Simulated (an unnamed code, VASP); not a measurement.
TeWO in VASP and in the unnamed code

The input POSCAR:

```
TeWO
1.0
    3.2364177239      0.0000000000      0.0000000000
   -1.6182088620      2.8028199662      0.0000000000
    0.0000000000      0.0000000000     30.6454919224
W O Te
1 1 1
Direct
    0.3333333333      0.6666666667      0.3033553235
    0.6666666667      0.3333333333      0.3373416327
    0.6666666667      0.3333333333      0.2403461697
```

Contents of INCAR.step1:

```
SYSTEM = TeWO
ALGO = Normal ; DIPOL = 0.5 0.5 0.294
EDIFF = 1E-4 ; ENCUT = 520
GGA = PE ; IDIPOL = 3
ISMEAR = 0 ; LASPH = .TRUE.
LCHARG = .FALSE. ; LDIPOL = .TRUE.
LREAL = .FALSE. ; LWAVE = .TRUE.
NBANDS = 20 ; NELM = 60
PREC = Accurate ; SIGMA = 0.01
```

File INCAR.step2:

```
SYSTEM = TeWO
ALGO = Normal ; DIPOL = 0.5 0.5 0.294
EDIFF = 1E-6 ; ENCUT = 520
IDIPOL = 3 ; ISIF = 2
ISMEAR = 0 ; ISTART = 1
LASPH = .TRUE. ; LCHARG = .TRUE.
LDIPOL = .TRUE. ; LELF = .TRUE.
LMIXTAU = .TRUE. ; LREAL = .FALSE.
LVACPOTAV = .TRUE. ; LVHAR = .TRUE.
LWAVE = .FALSE. ; METAGGA = R2SCAN
NBANDS = 20 ; NELM = 60
PREC = Accurate ; SIGMA = 0.01
```

File KPOINTS:

```
k-points
0
G
  12 12 1
  0 0 0
```

Input for the unnamed code:

```yaml
crystal:
  lattice:
    - [3.2364177239, 0.0, 0.0]
    - [-1.618208862, 2.8028199662, 0.0]
    - [0.0, 0.0, 30.6454919224]
  atoms:
    - { symbol: W, position: [0.3333333333, 0.6666666667, 0.3033553235] }
    - { symbol: O, position: [0.6666666667, 0.3333333333, 0.3373416327] }
    - { symbol: Te, position: [0.6666666667, 0.3333333333, 0.2403461697] }
  periodic: [true, true, false]
kpoints:
  mp_grid: { grid: [12, 12, 1] }
  band_path:
    path:
      - [0.0, 0.0, 0.0]
      - [0.5, 0.0, 0.0]
      - [0.3333333333, 0.3333333333, 0.0]
      - [0.45, 0.1, 0.0]
    npoints: 1
hamiltonian:
  xc: r2scan
scf:
  occupations: { method: fixed }
  n_extra_bands: 4
output:
  forces: true
  stress: true
  eigenvalues: true
```

Change from the starting cell: hydrostatic strain +2.0%.

Alike in both runs: task single point; functional r2SCAN; k mesh 12 × 12 × 1; no spin polarisation.

|  | VASP | unnamed code |
| --- | --- | --- |
| version | VASP 6.6.1 | unnamed code |
| potentials or method | VASP PAW PBE potentials, release 64 (W_sv, O, Te) | plane waves, PAW |
| plane-wave cutoff (eV) | 520 | 500 |
| occupations | gaussian, width 0.01 eV | fixed |
| valence electrons in the cell | 26 | 36 |

|  | VASP | unnamed code | unnamed code less VASP |
| --- | --- | --- | --- |
| gap on the k mesh at the Fermi level (eV) | 0.65 | 0.65 | -0.003 |
| rms of the force components (eV/Å) | 0.049 | 0.000 | -0.0487 |

VASP's potentials were made for PBE, not for r2SCAN. Atom by atom the forces differ by 0.049 eV/Å (rms over components). VASP's potentials hold 26 valence electrons a cell and the unnamed code's 36, so a difference there can come from the potentials and not from the codes.

Spin-orbit coupling is off throughout.

Run times:

|  | VASP | unnamed code |
| --- | --- | --- |
| wall time | not given | 18 s |
| run on | 1 core | 4 threads |
| processor | AMD EPYC 9R45 (Zen 5) | Intel Xeon at 2.5 GHz (Skylake/Cascade Lake) |
| launch command | `mpirun -np 1 vasp_std > vasp.out` | `dft run input.yaml --threads 4 --pin off --max-ram 5529MiB --backend cpu --events-out ev --progress --plain --runs-dir out` |

Each run was timed once on a shared host, so it is rough. A run may also have computed things that aren't shown. The unnamed code was a development build.
